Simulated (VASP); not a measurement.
A run of VASP 6.6.1 is set up as follows.

Contents of INCAR:

```
SYSTEM = HfB2
PREC     = Accurate       ! precision mode
ENCUT    = 500            ! plane-wave cutoff, eV
EDIFF    = 1E-6           ! SCF threshold, eV
ISMEAR   = 1              ! smearing method
SIGMA    = 0.1            ! smearing width, eV
LREAL    = .False.        ! projectors in reciprocal space
LASPH    = .True.         ! aspherical terms in the spheres
NELM     = 120            ! most SCF steps
ALGO     = Normal         ! electronic algorithm
ISIF     = 2              ! what is computed and relaxed
LWAVE    = .False.        ! write WAVECAR
LCHARG   = .False.        ! write CHGCAR
GGA      = CA             ! functional
NBANDS   = 15             ! bands
GGA_COMPAT= .False.
```

KPOINTS

```
regular mesh
0
Gamma
  12 12 9
  0 0 0
```

File POSCAR:

```
HfB2
1.0
    3.1023609680      0.0000000000      0.0000000000
   -1.5511804840      2.6867234100      0.0000000000
    0.0000000000      0.0000000000      3.4238931584
Hf B
1 2
Direct
    0.0000000000      0.0000000000      0.0000000000
    0.3333333333      0.6666666667      0.5000000000
    0.6666666667      0.3333333333      0.5000000000
```

Potentials or basis: VASP PAW LDA potentials, release 64 (Hf_pv, B).

Launch:

```console
$ cat potpaw_LDA.64/Hf_pv/POTCAR potpaw_LDA.64/B/POTCAR > POTCAR
$ mpirun -np 1 vasp_std > vasp.out
```

Question: Predict the pressure.

Answer: 0.7 GPa.

Question: What does it give for the band gap on the k mesh?

Answer: Zero (bands 8 and 9 overlap by 1.33 eV).

Stress tensor (GPa, compression positive):
```
0.48 0.00 0.00
0.00 0.48 0.00
0.00 0.00 1.08
```

Caveat: spin-orbit coupling is left out, which moves the levels of the heavy elements.

Cost: the LDA single point behind this (3 atoms in its input) took 18 s on one MPI rank of Intel Xeon (Emerald Rapids). The host was shared, so the time is rough.
